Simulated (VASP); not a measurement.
Runs of VASP 6.6.1 on CoSi (NiAs type). The structure is that of space group P6_3/mmc (No. 194), or close to it. The cells are those of the table. 

```tsv
cell	gap on the mesh (eV)	pressure (GPa)
a = 2.222, b = 2.222, c = 6.395 Å, angles 90.0, 90.0, 120.0°, 4 atoms	none	298.1
a = 2.953, b = 2.953, c = 4.739 Å, angles 90.0, 90.0, 120.0°, 4 atoms	none	117.9
a = 3.212, b = 3.212, c = 4.896 Å, angles 90.0, 90.0, 120.0°, 4 atoms	none	(b)
a = 3.089, b = 3.089, c = 4.814 Å, angles 90.0, 90.0, 120.0°, 4 atoms	none	64.0
a = 3.299, b = 3.299, c = 4.959 Å, angles 90.0, 90.0, 120.0°, 4 atoms	none	(a)
```

Alike in all rows: task single point; level PBE; potentials or basis VASP PAW PBE potentials, release 64 (Co, Si); no spin polarisation; k mesh 12 × 12 × 7; cutoff (eV) 520; smearing fermi-dirac 0.08 eV.

Problem. Fill in the values left out.

Solution. (a) 12.4; (b) 29.8.

Caveats: the cell stands under pressure; the run has no spin polarisation.

A gap of «none» marks levels without a gap at the run's occupations.

Time and hardware: 5 timed runs behind this (PBE single point; inputs of 4 atoms) needed 18 to 35 s of wall time each (median 21 s), on one MPI rank of Intel Xeon 6975P-C (Granite Rapids). Launch command: `mpirun -np 1 vasp_std > vasp.out`. The hosts were shared with other jobs, which can slow a run.
